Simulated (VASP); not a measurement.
Zr3Ti, 4 atoms in the cell. It takes space group I4/mmm (No. 139, tetragonal). The conventional cell has a = 3.846 Å, b = 3.846 Å, c = 8.591 Å, α = 90.00°, β = 90.00°, γ = 90.00°. Zr (site symmetry 4/mmm) has 4 Ti at 2.72 Å and 8 Zr at 2.88 Å within 3.6 Å. Within 3.6 Å of Zr (site symmetry -4m2) lie 8 Zr at 2.72 to 2.88 Å and 4 Ti at 2.88 Å. Within 3.6 Å of Ti (site symmetry 4/mmm) lie 12 Zr at 2.72 to 2.88 Å. 

| Property | Result |
| --- | --- |
| Program | VASP 6.6.1 |
| Task | relaxation of cell and atoms |
| Functional | PBE |
| Potentials or basis | VASP PAW PBE potentials, release 64 (Zr_sv, Ti_sv) |
| Cutoff | 600 eV |
| k mesh | 6 × 6 × 6 |
| Occupations | gaussian, width 0.1 eV |
| Spin | no spin polarisation |
| Dipole correction | no |
| Further INCAR settings | ALGO = Normal; EDIFF = 1e-06; IBRION = 2; EDIFFG = -0.04; NSW = 90; ISIF = 3 |

Potentials or basis: VASP PAW PBE potentials, release 64 (Zr_sv, Ti_sv).

Launch:

```console
$ cat potpaw_PBE.64/Zr_sv/POTCAR potpaw_PBE.64/Ti_sv/POTCAR > POTCAR
$ mpirun -np 1 vasp_std > vasp.out
```

Hardware: 1 thread of Intel Xeon 8259CL, on a shared host.

Question: Estimate the wall time of this run.

Answer: Wall time 32 min on 1 thread of Intel Xeon 8259CL, on a shared host, peak memory 0.31 GiB. Counts: scf iterations 112, k points 30, ion steps 9.
